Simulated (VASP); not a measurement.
# Mg (Fm-3m) in VASP: further runs

Aim: see how the results for Mg move with the level of theory and the settings. Levels: PBE, LDA. Tasks: single point.

Everything below comes from runs of VASP 6.6.1. Logs are shortened: lines on timing, memory, paths and dates and some standing lists are left out, and cuts for length are marked.

### 1 The cell of the first run

The structure is cubic, space group Fm-3m (No. 225). Conventional cell: a = 4.487 Å, b = 4.487 Å, c = 4.487 Å, α = 90.00°, β = 90.00°, γ = 90.00°. Within 4.2 Å of Mg (site symmetry m-3m) lie 12 Mg at 3.17 Å.

This isn't the form of Mg at room conditions, which is hcp.

### 2 Single point, PBE (strained)

The input, INCAR:

```
SYSTEM = Mg
  PREC = Accurate
  ENCUT = 600
  EDIFF = 1E-6
  ISMEAR = 0
  SIGMA = 0.1
  LREAL = .False.
  LASPH = .True.
  NELM = 120
  ALGO = Normal
  ISIF = 2
  LWAVE = .False.
  LCHARG = .False.
  GGA = PE
  NBANDS = 7
  GGA_COMPAT = .False.
```

The input, KPOINTS:

```
Automatic mesh
0
Gamma
  16 16 16
  0 0 0
```

The input, POSCAR:

```
Mg
1.0
    0.0000000000      2.2437398211      2.2437398211
    2.2437398211      0.0000000000      2.2437398211
    2.2437398211      2.2437398211      0.0000000000
Mg
1
Direct
    0.0000000000      0.0000000000      0.0000000000
```

Potentials or basis: VASP PAW PBE potentials, release 64 (Mg).

Started as:

```sh
cat potpaw_PBE.64/Mg/POTCAR > POTCAR
mpirun -np 1 vasp_std > vasp.out
```

OUTCAR:

```text
SYSTEM = Mg
   PREC = Accurate
   ENCUT = 600
   EDIFF = 1E-6
   ISMEAR = 0
   LREAL = .False.
   LASPH = .True.
   NELM = 120
   ISIF = 2
   GGA = PE

 ion  position               nearest neighbor table
   1  0.000  0.000  0.000-

  LATTYP: Found a face centered cubic cell.
 ALAT       =     4.4874796422

  Lattice vectors:

 A1 = (   0.0000000000,   2.2437398211,   2.2437398211)
 A2 = (   2.2437398211,   0.0000000000,   2.2437398211)
 A3 = (   2.2437398211,   2.2437398211,   0.0000000000)

Analysis of symmetry for initial positions (statically):
=====================================================================
 Subroutine PRICEL returns:
 Original cell was already a primitive cell.

 Routine SETGRP: Setting up the symmetry group for a
 face centered cubic supercell.

 Subroutine GETGRP returns: Found 48 space group operations
 (whereof 48 operations were pure point group operations)
 out of a pool of 48 trial point group operations.

The static configuration has the point symmetry O_h .

Analysis of symmetry for dynamics (positions and initial velocities):
=====================================================================
 Subroutine PRICEL returns:
 Original cell was already a primitive cell.

 Routine SETGRP: Setting up the symmetry group for a
 face centered cubic supercell.

 Subroutine GETGRP returns: Found 48 space group operations
 (whereof 48 operations were pure point group operations)
 out of a pool of 48 trial point group operations.

The dynamic configuration has the point symmetry O_h .

 Subroutine INISYM returns: Found 48 space group operations
 (whereof 48 operations are pure point group operations),
 and found     1 'primitive' translations

----------------------------------------------------------------------------------------

                                     Primitive cell

  volume of cell :      22.5916

  direct lattice vectors                    reciprocal lattice vectors
     0.000000000  2.243739821  2.243739821    -0.222842237  0.222842237  0.222842237
     2.243739821  0.000000000  2.243739821     0.222842237 -0.222842237  0.222842237
     2.243739821  2.243739821  0.000000000     0.222842237  0.222842237 -0.222842237

  length of vectors
     3.173127285  3.173127285  3.173127285     0.385974076  0.385974076  0.385974076

  position of ions in fractional coordinates (direct lattice)
     0.000000000  0.000000000  0.000000000

  ion indices of the primitive-cell ions
   primitive index   ion index
                 1           1

----------------------------------------------------------------------------------------

 KPOINTS: Automatic mesh

Automatic generation of k-mesh.
 Grid dimensions read from file:
 generate k-points for:   16   16   16

 Generating k-lattice:

  Cartesian coordinates                     Fractional coordinates (reciprocal lattice)
    -0.013927640  0.013927640  0.013927640     0.062500000  0.000000000  0.000000000
     0.013927640 -0.013927640  0.013927640     0.000000000  0.062500000  0.000000000
     0.013927640  0.013927640 -0.013927640     0.000000000  0.000000000  0.062500000

  Length of vectors
     0.024123380  0.024123380  0.024123380

  Shift w.r.t. Gamma in fractional coordinates (k-lattice)
     0.000000000  0.000000000  0.000000000

 Subroutine IBZKPT returns following result:
 ===========================================

 Found    145 irreducible k-points:

 Following reciprocal coordinates:
            Coordinates               Weight
  0.000000  0.000000  0.000000      1.000000
  0.062500  0.000000  0.000000      8.000000
  0.125000  0.000000  0.000000      8.000000
  0.187500  0.000000  0.000000      8.000000
  0.250000  0.000000  0.000000      8.000000
  0.312500  0.000000  0.000000      8.000000
[... 16 lines left out ...]
 -0.125000  0.062500  0.000000     24.000000
 -0.062500  0.062500  0.000000     12.000000
 [... further k-points ...]
   k-points           NKPTS =    145   k-points in BZ     NKDIM =    145   number of bands    NBANDS=      7
   number of dos      NEDOS =    301   number of ions     NIONS =      1
   total plane-waves  NPLWV =  21952
   dimension x,y,z NGX =    28 NGY =   28 NGZ =   28
   dimension x,y,z NGXF=    56 NGYF=   56 NGZF=   56
   ions per type =               1
   NGX,Y,Z   is equivalent  to a cutoff of  14.67, 14.67, 14.67 a.u.
   NGXF,Y,Z  is equivalent  to a cutoff of  29.34, 29.34, 29.34 a.u.
 SYSTEM =  Mg
   PREC   = accura    normal or accurate (medium, high low for compatibility)
   ISTART =      0    job   : 0-new  1-cont  2-samecut
   ICHARG =      2    charge: 1-file 2-atom 10-const
   ISPIN  =      1    spin polarized calculation?
   LNONCOLLINEAR =      F non collinear calculations
   LSORBIT =      F    spin-orbit coupling
   LASPH  =      T    aspherical Exc in radial PAW
   ENCUT  =  600.0 eV  44.10 Ry    6.64 a.u.   6.34  6.34  6.34*2*pi/ulx,y,z
   NELM   =    120;   NELMIN=  2; NELMDL= -5     # of ELM steps
   EDIFF  = 0.1E-05   stopping-criterion for ELM
   LREAL  =      F    real-space projection
   EDIFFG = 0.1E-04   stopping-criterion for IOM
   NSW    =      0    number of steps for IOM
   IBRION =     -1    ionic relax: 0-MD 1-quasi-New 2-CG
   NFREE  =      0    steps in history (QN), initial steepest desc. (CG)
   ISIF   =      2    stress and relaxation
   ISYM   =      2    0-nonsym 1-usesym 2-fastsym
   POTIM  = 0.5000    time-step for ionic-motion
   TEBEG  =    0.0;   TEEND  =   0.0 temperature during run
   PSTRESS=    0.0 pullay stress
   NELECT =       2.0000    total number of electrons
   NUPDOWN=      -1.0000    fix difference up-down
   EMIN   =  10.00;   EMAX   =-10.00  energy-range for DOS
   EFERMI =   0.00;   METHOD = LEGACY
   ISMEAR =     0;   SIGMA  =   0.10  broadening in eV -4-tet -1-fermi 0-gaus
   EFERMI_NEDOS =   21; number of points for ismear=-14 and -15
   IALGO  =     38    algorithm
   IMIX   =      4    mixing-type and parameters
     AMIX     =   0.40;   BMIX     =  1.00
     AMIX_MAG =   1.60;   BMIX_MAG =  1.00
  volume/ion in A,a.u.               =      22.59       152.46
  Fermi-wavevector in a.u.,A,eV,Ry     =   0.729629  1.378800  7.243185  0.532359
  Thomas-Fermi vector in A             =   1.821399
   LORBIT       =      0    0 simple, 1 ext, 2 COOP (PROOUT), +10 PAW based schemes
   GGA     = PE    functional components
   LHFCALC =     F    Hartree Fock is set to
   AEXX    =    0.0000 exact exchange contribution
   IVDW    =     0    specifies the selected vdW correction
   LEPSILON=     F    determine dielectric tensor
   LRPA    =     F    only Hartree local field effects (RPA)
 non-spin polarized calculation
 Gauss-broadening in eV      SIGMA  =   0.10
  energy-cutoff  :      600.00
  volume of cell :       22.59
 maximum number of plane-waves:       769
 NGX is ok and might be reduce to    28

 number of electron       2.0000000 magnetization

 Free energy of the ion-electron system (eV)
  ---------------------------------------------------
  ext. energy  EPLUGINS =         0.00000000
  ---------------------------------------------------
  free energy    TOTEN  =        -1.49201156 eV

  energy without entropy =       -1.48916094  energy(sigma->0) =       -1.49058625

 E-fermi :   2.6943     XC(G=0):  -8.5415

 val. band max:        2.6928653330   @ k =  -0.3750   0.4375   0.1250
 cond. band min:       2.7250861705   @ k =  -0.3125   0.3750   0.1250
 fundamental gap:      0.0322208375
 Fermi energy:         2.6943231355

 k-point     1 :       0.0000    0.0000    0.0000
  band No.  band energies     occupation
      1      -4.2842      2.00000
      2      15.1649      0.00000
      3      15.1649      0.00000
      4      15.1649      0.00000
      5      17.1819      0.00000
      6      17.1819      0.00000
      7      17.1819      0.00000

 k-point     2 :       0.0625    0.0000    0.0000
  band No.  band energies     occupation
      1      -4.1964      2.00000
      2      13.7647      0.00000
      3      14.9636      0.00000
      4      14.9636      0.00000
      5      17.1883      0.00000
      6      17.5311      0.00000
      7      17.5311      0.00000

 k-point     3 :       0.1250    0.0000    0.0000
  band No.  band energies     occupation
      1      -3.9335      2.00000
      2      11.6990      0.00000
      3      14.5862      0.00000
      4      14.5862      0.00000
      5      16.9120      0.00000
      6      18.3502      0.00000
      7      18.3502      0.00000

 k-point     4 :       0.1875    0.0000    0.0000
  band No.  band energies     occupation
      1      -3.4968      2.00000
      2       9.6513      0.00000
      3      14.2457      0.00000
      4      14.2457      0.00000
      5      16.6033      0.00000
      6      18.3278      0.00000
      7      18.3278      0.00000

 k-point     5 :       0.2500    0.0000    0.0000
  band No.  band energies     occupation
      1      -2.8888      2.00000
      2       7.7002      0.00000
      3      14.0074      0.00000
      4      14.0074      0.00000
      5      16.3611      0.00000
      6      17.3087      0.00000
      7      17.3087      0.00000
[... 161 lines left out ...]
 k-point    22 :      -0.1875    0.0625    0.0000
  band No.  band energies     occupation
      1      -3.2358      2.00000
      2       9.0353      0.00000
      3      12.5592      0.00000
      4      15.2053      0.00000
      5      16.9950      0.00000
      6      17.1606      0.00000
      7      18.2168      0.00000

 k-point    23 :      -0.1250    0.0625    0.0000
  band No.  band energies     occupation
      1      -3.7294      2.00000
      2      11.0114      0.00000
      3      12.9545      0.00000
      4      15.4016      0.00000
      5      17.4253      0.00000
      6      17.8624      0.00000
      7      18.1329      0.00000

 k-point    24 :      -0.0625    0.0625    0.0000
  band No.  band energies     occupation
      1      -4.0502      2.00000
      2      12.8324      0.00000
      3      13.6650      0.00000
      4      15.3924      0.00000
      5      17.3484      0.00000
      6      17.5121      0.00000
      7      18.1266      0.00000

 [... further k-points ...]

------------------------ aborting loop because EDIFF is reached ----------------------------------------

  FORCE on cell =-STRESS in cart. coord.  units (eV):
  Direction    XX          YY          ZZ          XY          YZ          ZX
  --------------------------------------------------------------------------------------
  -------------------------------------------------------------------------------------
  Total        0.1043303      0.1043303      0.1043303     -0.0000000     -0.0000000      0.0000000
  in kB        7.3990107      7.3990107      7.3990107     -0.0000000     -0.0000000      0.0000000
  external PRESSURE =       7.3990107 kB  Pullay stress =       0.0000000 kB

 VOLUME and BASIS-vectors are now :
 -----------------------------------------------------------------------------
  energy-cutoff  :      600.00
  volume of cell :       22.59
      direct lattice vectors                 reciprocal lattice vectors
     0.000000000  2.243739821  2.243739821    -0.222842237  0.222842237  0.222842237
     2.243739821  0.000000000  2.243739821     0.222842237 -0.222842237  0.222842237
     2.243739821  2.243739821  0.000000000     0.222842237  0.222842237 -0.222842237

 POSITION                                       TOTAL-FORCE (eV/Angst)
 -----------------------------------------------------------------------------------
      0.00000      0.00000      0.00000         0.000000      0.000000      0.000000
 -----------------------------------------------------------------------------------
    total drift:                                0.000000     -0.000000     -0.000000

  FREE ENERGIE OF THE ION-ELECTRON SYSTEM (eV)
  ---------------------------------------------------
  free  energy   TOTEN  =        -1.4920115600 eV

  energy  without entropy=       -1.4891609393  energy(sigma->0) =       -1.49058625
```

Run time: 34 s. Hardware: 1 thread of Intel Xeon Platinum 8259CL at 2.50GHz (Skylake/Cascade Lake), shared host; peak memory 0.17 GiB.

Results:

* Free energy: -1.4920 eV
* Pressure: 0.7 GPa
* Band gap on the k mesh: zero (bands 1 and 2 overlap by 2.74 eV)

Caveat: the cell differs from its parent crystal (strained).

(Part 1 of 2 ends here.)

The gap in the log of VASP goes by the Fermi energy; the results here count the filled bands.